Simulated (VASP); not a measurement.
Write the native input for VASP 6.6.1 that does the following.

| Property | Result |
| --- | --- |
| Task | relaxation of cell and atoms |
| Functional | LDA |
| Potentials or basis | VASP PAW LDA potentials, release 64 (In_d, Ga_d, N) |
| Cutoff | 600 eV |
| k mesh | 12 × 12 × 4 |
| Occupations | gaussian, width 0.02 eV |
| Spin | no spin polarisation |
| Dipole correction | no |
| Further INCAR settings | ALGO = Normal; EDIFF = 1e-07; IBRION = 2; EDIFFG = -0.002; NSW = 100; ISIF = 3 |

The structure of InGaN2 lies in POSCAR:

```
InGaN2
1.0
    3.3208839129      0.0000000000      0.0000000000
   -1.6604419564      2.8759698316      0.0000000000
    0.0000000000      0.0000000000     10.9011456855
In Ga N
2 2 4
Direct
    0.3333333333      0.6666666667     -0.0091644254
    0.6666666667      0.3333333333      0.2609479102
    0.3333333333      0.6666666667      0.5116488528
    0.6666666667      0.3333333333      0.7416007527
    0.3333333333      0.6666666667      0.1854646730
    0.3333333333      0.6666666667      0.6885080717
    0.6666666667      0.3333333333      0.4584516655
    0.6666666667      0.3333333333      0.9165424996
```

The input as run:

INCAR

```
SYSTEM = InGaN2
PREC = Accurate
ENCUT = 600
EDIFF = 1E-7
ISMEAR = 0
SIGMA = 0.02
LREAL = .False.
LASPH = .True.
NELM = 100
ALGO = Normal
ISIF = 3
LWAVE = .False.
LCHARG = .False.
GGA = CA
IBRION = 2
NSW = 100
EDIFFG = -0.002
```

KPOINTS

```
regular mesh
0
Gamma
  12 12 4
  0 0 0
```

Potentials or basis: VASP PAW LDA potentials, release 64 (In_d, Ga_d, N).

The run is started by

```sh
$ cat potpaw_LDA.64/In_d/POTCAR potpaw_LDA.64/Ga_d/POTCAR potpaw_LDA.64/N/POTCAR > POTCAR
$ mpirun -np 1 vasp_std > vasp.out
```

It gave:

- Relaxed volume: 13.07 Å³/atom
- Relaxed cell: a = 3.325 Å, b = 3.325 Å, c = 10.919 Å, α = 90.00°, β = 90.00°, γ = 120.00°
- Space group after relaxing (to 0.1 Å): P3m1 (No. 156)
- Energy gained by relaxing: 0.1 meV/atom
- Ionic steps: 13
- Pressure after relaxing: 0.0 GPa
- Band gap on the k mesh: 0.34 eV

Caveat: semilocal functionals underestimate gaps, and a narrow one can read as zero; spin-orbit coupling is left out, which moves the levels of the heavy elements.

Wall time 30 min on 1 thread of Intel(R) Xeon(R) Platinum 8488C (Sapphire Rapids) (shared host), peak memory 0.45 GiB.
